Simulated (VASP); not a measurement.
Input of a VASP 6.6.1 run:

The input INCAR:

```
PREC = Accurate
ENCUT = 520
EDIFF = 1E-6
ISMEAR = -1
SIGMA = 0.03
LREAL = F
LASPH = T
NELM = 100
ALGO = Normal
ISIF = 2
LWAVE = F
LCHARG = T
GGA = PS
LELF = T
LVHAR = T
NBANDS = 24
```

Contents of KPOINTS:

```
Automatic mesh
0
Gamma
  6 6 4
```

The input POSCAR:

```
KYSe2
1.0
    4.2615877415      0.0000000000      0.0000000000
    0.0000000000      4.2615877415      0.0000000000
    0.0000000000      0.0000000000      5.8116198645
K Se Y
1 2 1
Direct
    0.0000000000      0.0000000000      0.0000000000
    0.0000000000      0.0000000000      0.5000000000
    0.5000000000      0.5000000000      0.0000000000
    0.5000000000      0.5000000000      0.5000000000
```

Potentials or basis: VASP PAW PBE potentials, release 64 (K_sv, Se, Y_sv).

Run with:

```sh
$ cat potpaw_PBE.64/K_sv/POTCAR potpaw_PBE.64/Se/POTCAR potpaw_PBE.64/Y_sv/POTCAR > POTCAR
$ mpirun -np 1 vasp_std > vasp.out
```

Problem. What does it give for the pressure?

Solution. 0.2 GPa.

Problem. What does it give for the band gap on the k mesh?

Solution. 0.05 eV.

Caveat: semilocal functionals underestimate gaps, and a narrow one can read as zero; the PAW data sets were made with another functional, which shifts forces and pressure a little. A k mesh can miss the band edges.

Time and hardware: the PBEsol single point behind this (4 atoms in its input) took 84 s (wall time) on one MPI rank of Intel Xeon Platinum 8375C (Ice Lake). The host was shared with other jobs, which can slow a run.
